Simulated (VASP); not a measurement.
# P in VASP: single point with LDA

Aim: the single point of P with LDA.

Program: VASP 6.6.1. These are calculated values, not measurements. Logs are shortened: lines on timing, memory, paths and dates and some standing lists are left out, and cuts for length are marked.

**1. The cell of the first run**

The cell holds a sheet with vacuum, 4 atoms: a = 3.271 Å, b = 4.366 Å, c = 28.000 Å, α = 90.00°, β = 90.00°, γ = 90.00°.

**2. Single point, LDA**

INCAR

```
PREC     = Accurate       # precision mode
ENCUT    = 400            # plane-wave cutoff, eV
EDIFF    = 1E-6           # SCF threshold, eV
ISMEAR   = 0              # smearing method
SIGMA    = 0.03           # smearing width, eV
LREAL    = F              # projectors in reciprocal space
LASPH    = T              # aspherical terms in the spheres
NELM     = 120            # most SCF steps
ALGO     = Normal         # electronic algorithm
ISIF     = 2              # what is computed and relaxed
LWAVE    = F              # write WAVECAR
LCHARG   = F              # write CHGCAR
LDIPOL   = T            
IDIPOL   = 3            
DIPOL    = 0.5 0.5 0.287
GGA      = CA             # functional
NBANDS   = 18             # bands
GGA_COMPAT= F            
NELMDL   = -8
```

KPOINTS

```
Automatic mesh
0
Gamma
  10 8 1
```

POSCAR

```
P
1.0
    3.2706078117      0.0000000000      0.0000000000
    0.0000000000      4.3658411503      0.0000000000
    0.0000000000      0.0000000000     27.9999999997
P
4
Direct
    0.0000000000      0.0810078901      0.2497825433
    0.5000000000      0.4189921099      0.2497825433
    0.5000000000      0.5810078901      0.3252174567
    0.0000000000      0.9189921099      0.3252174567
```

Potentials or basis: VASP PAW LDA potentials, release 64 (P).

Launch:

```console
$ cat potpaw_LDA.64/P/POTCAR > POTCAR
$ mpirun -np 1 vasp_std > vasp.out
```

OUTCAR:

```text
PREC = Accurate
   ENCUT = 400
   EDIFF = 1E-6
   ISMEAR = 0
   LREAL = F
   LASPH = T
   NELM = 120
   ISIF = 2
   GGA = CA
   NELMDL = -8

 ion  position               nearest neighbor table
   1  0.000  0.081  0.250-   2 2.20   2 2.20   4 2.23
   2  0.500  0.419  0.250-   1 2.20   1 2.20   3 2.23
   3  0.500  0.581  0.325-   4 2.20   4 2.20   2 2.23
   4  0.000  0.919  0.325-   3 2.20   3 2.20   1 2.23

  LATTYP: Found a simple orthorhombic cell.
 ALAT       =     3.2706078117
 B/A-ratio  =     1.3348714984
 C/A-ratio  =     8.5610998358

  Lattice vectors:

 A1 = (   3.2706078117,   0.0000000000,   0.0000000000)
 A2 = (   0.0000000000,   4.3658411503,   0.0000000000)
 A3 = (   0.0000000000,   0.0000000000,  27.9999999997)

Analysis of symmetry for initial positions (statically):
=====================================================================
 Subroutine PRICEL returns:
 Original cell was already a primitive cell.

 Routine SETGRP: Setting up the symmetry group for a
 simple orthorhombic supercell.

 Subroutine GETGRP returns: Found  8 space group operations
 (whereof  2 operations were pure point group operations)
 out of a pool of  8 trial point group operations.

The static configuration has the point symmetry C_1h.
 The point group associated with its full space group is D_2h.

Analysis of symmetry for dynamics (positions and initial velocities):
=====================================================================
 Subroutine PRICEL returns:
 Original cell was already a primitive cell.

 Routine SETGRP: Setting up the symmetry group for a
 simple orthorhombic supercell.

 Subroutine GETGRP returns: Found  8 space group operations
 (whereof  2 operations were pure point group operations)
 out of a pool of  8 trial point group operations.

The dynamic configuration has the point symmetry C_1h.
 The point group associated with its full space group is D_2h.

 Subroutine INISYM returns: Found  8 space group operations
 (whereof  2 operations are pure point group operations),
 and found     1 'primitive' translations

----------------------------------------------------------------------------------------

                                     Primitive cell

  volume of cell :     399.8107

  direct lattice vectors                    reciprocal lattice vectors
[... 97 lines left out ...]
   ISIF   =      2    stress and relaxation
   ISYM   =      2    0-nonsym 1-usesym 2-fastsym
   POTIM  = 0.5000    time-step for ionic-motion
   TEBEG  =    0.0;   TEEND  =   0.0 temperature during run
   PSTRESS=    0.0 pullay stress
   NELECT =      20.0000    total number of electrons
   NUPDOWN=      -1.0000    fix difference up-down
   EMIN   =  10.00;   EMAX   =-10.00  energy-range for DOS
   EFERMI =   0.00;   METHOD = LEGACY
   ISMEAR =     0;   SIGMA  =   0.03  broadening in eV -4-tet -1-fermi 0-gaus
   EFERMI_NEDOS =   21; number of points for ismear=-14 and -15
   IALGO  =     38    algorithm
   IMIX   =      4    mixing-type and parameters
     AMIX     =   0.40;   BMIX     =  1.00
     AMIX_MAG =   1.60;   BMIX_MAG =  1.00
  volume/ion in A,a.u.               =      99.95       674.51
  Fermi-wavevector in a.u.,A,eV,Ry     =   0.603207  1.139897  4.950605  0.363859
  Thomas-Fermi vector in A             =   1.656103
   LORBIT       =      0    0 simple, 1 ext, 2 COOP (PROOUT), +10 PAW based schemes
   GGA     = CA    functional components
   LHFCALC =     F    Hartree Fock is set to
   AEXX    =    0.0000 exact exchange contribution
   IVDW    =     0    specifies the selected vdW correction
   LEPSILON=     F    determine dielectric tensor
   LRPA    =     F    only Hartree local field effects (RPA)
 non-spin polarized calculation
 Gauss-broadening in eV      SIGMA  =   0.03
  energy-cutoff  :      400.00
  volume of cell :      399.81
 maximum number of plane-waves:      7316
 NGX is ok and might be reduce to    24

 dipolmoment           0.000000      0.000000     -0.000058 electrons x Angstroem

 number of electron      19.9999998 magnetization

 dipolmoment           0.000000      0.000000      0.000002 electrons x Angstroem

 Free energy of the ion-electron system (eV)
  ---------------------------------------------------
  ext. energy  EPLUGINS =         0.00000000
  ---------------------------------------------------
  free energy    TOTEN  =       -23.76003796 eV

  energy without entropy =      -23.76003796  energy(sigma->0) =      -23.76003796

 E-fermi :  -2.7580     XC(G=0):  -2.3000

 val. band max:       -2.9324564731   @ k =   0.0000   0.0000   0.0000
 cond. band min:      -2.3484362411   @ k =   0.0000   0.0000   0.0000
 fundamental gap:      0.5840202319
 Fermi energy:        -2.7580193117

 k-point     1 :       0.0000    0.0000    0.0000
  band No.  band energies     occupation
      1     -18.3094      2.00000
      2     -15.5964      2.00000
      3     -11.9498      2.00000
      4      -8.8908      2.00000
      5      -7.8538      2.00000
      6      -7.3634      2.00000
[... 481 lines left out ...]
      5      -8.3251      2.00000
      6      -8.3251      2.00000
[... 10 lines left out ...]
     17       3.0772      0.00000
     18       3.0772      0.00000

 [... further k-points ...]

------------------------ aborting loop because EDIFF is reached ----------------------------------------

 vacuum level on the upper side and lower side of the slab       (xc-potential included)        -0.010        -0.010

  FORCE on cell =-STRESS in cart. coord.  units (eV):
  Direction    XX          YY          ZZ          XY          YZ          ZX
  --------------------------------------------------------------------------------------
  -------------------------------------------------------------------------------------
  Total       -0.1090494     -0.1455176     -0.1529869     -0.0000000     -0.0000000      0.0000000
  in kB       -0.4369981     -0.5831385     -0.6130704     -0.0000000     -0.0000000      0.0000000
  external PRESSURE =      -0.5444023 kB  Pullay stress =       0.0000000 kB

 VOLUME and BASIS-vectors are now :
 -----------------------------------------------------------------------------
  energy-cutoff  :      400.00
  volume of cell :      399.81
      direct lattice vectors                 reciprocal lattice vectors
     3.270607812  0.000000000  0.000000000     0.305753566  0.000000000  0.000000000
     0.000000000  4.365841150  0.000000000     0.000000000  0.229050936  0.000000000
     0.000000000  0.000000000 28.000000000     0.000000000  0.000000000  0.035714286

 POSITION                                       TOTAL-FORCE (eV/Angst)
 -----------------------------------------------------------------------------------
      0.00000      0.35367      6.99391         0.000000      0.033691      0.034062
      1.63530      1.82925      6.99391        -0.000000     -0.033691      0.034062
      1.63530      2.53659      9.10609        -0.000000      0.033691     -0.034062
      0.00000      4.01217      9.10609        -0.000000     -0.033691     -0.034062
 -----------------------------------------------------------------------------------
    total drift:                               -0.000000     -0.000000      0.000036

  FREE ENERGIE OF THE ION-ELECTRON SYSTEM (eV)
  ---------------------------------------------------
  free  energy   TOTEN  =       -23.7600379607 eV

  energy  without entropy=      -23.7600379607  energy(sigma->0) =      -23.76003796

 vacuum level on the upper side and lower side of the slab         2.093         2.093
```

Wall time 3 min (1 thread of Intel Xeon 8481C, shared host); peak memory 0.32 GiB.

What came out:

```yaml
Free_energy: -23.7600 eV
Largest_force: 0.048 eV/Å
Band_gap_on_the_k_mesh: 0.58 eV
```

Forces in eV/Å, atoms in the order of the input:
```
P    0.000  0.034  0.034
P    0.000 -0.034  0.034
P    0.000  0.034 -0.034
P    0.000 -0.034 -0.034
```
